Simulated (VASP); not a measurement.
Here is a VASP 6.6.1 calculation.

File POSCAR:

```
Li2SiPbS4
1.0
   -3.2718963200      3.2677565500      3.9533917700
    3.2666096500     -3.2569724800      3.9399633600
    3.2989152500      3.2839914100     -3.9443807300
Li Pb Si S
2 1 1 4
Direct
    0.7534410000      0.2545700000      0.4898170000
    0.2524530000      0.7401520000      0.4851990000
    0.5206600000      0.5011790000      0.0166750000
    0.9977590000      0.0281750000      0.9819990000
    0.3360360000      0.3399050000      0.3858240000
    0.6559640000      0.0165460000      0.9779030000
    0.9448230000      0.9797930000      0.6032580000
    0.0382990000      0.6412030000      0.0104310000
```

The input INCAR.step1:

```
ALGO = Normal
EDIFF = 1E-4
ENCUT = 520
GGA = PE
ISMEAR = -5
LASPH = T
LCHARG = F
LREAL = F
LWAVE = T
NBANDS = 34
NELM = 100
PREC = Accurate
SIGMA = 0.1
```

File INCAR.step2:

```
ALGO = Normal
EDIFF = 1E-6
ENCUT = 520
ISIF = 2
ISMEAR = -1
ISTART = 1
LASPH = T
LCHARG = F
LMIXTAU = T
LORBIT = 11
LREAL = F
LWAVE = F
METAGGA = R2SCAN
NBANDS = 34
NELM = 100
PREC = Accurate
SIGMA = 0.1
```

File KPOINTS:

```
Automatic mesh
0
Gamma
  4 4 4
  0 0.5 0
```

Potentials or basis: VASP PAW PBE potentials, release 64 (Li_sv, Pb_d, Si, S).

The run is started by

```console
$ cat potpaw_PBE.64/Li_sv/POTCAR potpaw_PBE.64/Pb_d/POTCAR potpaw_PBE.64/Si/POTCAR potpaw_PBE.64/S/POTCAR > POTCAR
$ cp INCAR.step1 INCAR
$ mpirun -np 1 vasp_std > vasp.out
$ cp INCAR.step2 INCAR
$ mpirun -np 1 vasp_std > vasp.out
```

(1) Estimate the largest force.

(2) Estimate the band gap on the k mesh.

## Answers

(1) 2.540 eV/Å.

(2) 2.57 eV (least direct gap 2.64 eV).

Caveat: the PAW data sets were made with another functional, which shifts forces and pressure a little; spin-orbit coupling is left out, which moves the levels of the heavy elements; a shifted mesh leaves out Γ, where band edges can lie.

The r2SCAN single point behind this (8 atoms in its input) took 19 min of wall time on one MPI rank of Intel Xeon Platinum 8375C (Ice Lake). The host was shared, so the time is rough.
